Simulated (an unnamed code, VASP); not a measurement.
One calculation of Bi2Te, two programs

```
Bi Te
1.0
     6.48289    0.00000    0.00000
     0.00000    6.48289    0.00000
     0.00000    0.00000    5.40690
Bi Te
4 2
Cartesian
  1.3111 1.3111 2.7035
  5.1718 5.1718 2.7035
  1.9303 4.5526 2.7035
  4.5526 1.9303 2.7035
  0.0000 3.2414 4.9245
  3.2414 0.0000 0.4824
```

Alike in both runs: functional PBE; k mesh 4 × 4 × 4; occupations gaussian, width 0.1 eV; no spin polarisation.

The unnamed code relaxed the structure, and its values are those at the end. VASP's run is a single point on that final structure, the one shown.

|  | VASP | unnamed code |
| --- | --- | --- |
| version | VASP 6.6.1 | unnamed code |
| potentials or method | VASP PAW PBE potentials, release 64 (Bi_d, Te) | scalar-relativistic, plane waves, PAW |
| plane-wave cutoff (eV) | 520 | 420 |
| valence electrons in the cell | 72 | 92 |

```tsv
	VASP	unnamed code	unnamed code less VASP
gap on the k mesh at the Fermi level (eV)	none	none	-
pressure (GPa)	-0.1	0.0	+0.04
rms of the force components (eV/Å)	0.011	0.011	+0.0003
```

A gap of «none» marks a metal or a gap that the smearing closes. The functional is the same, so the differences come from potentials, cutoffs and numerics. VASP's potentials hold 72 valence electrons a cell and the unnamed code's 92, so a difference there can come from the potentials and not from the codes.

Spin-orbit coupling is off throughout.

Cost of the runs:

|  | unnamed code | VASP |
| --- | --- | --- |
| wall time | 6.4 min | not given |
| run on | 1 thread | 1 core |
| processor | Arm Neoverse V1 | Intel Xeon 8259CL |
| launch command | `dft run input.yaml --threads 1 --pin off --max-ram 2560MiB --backend cpu --events-out ev --progress --plain --runs-dir out` | `mpirun -np 1 vasp_std > vasp.out` |

Each time is that of a single run on a shared host, so it is rough. The unnamed code's time covers its whole relaxation, of 17 steps. The unnamed code was a development build. These times show the scale of the cost.
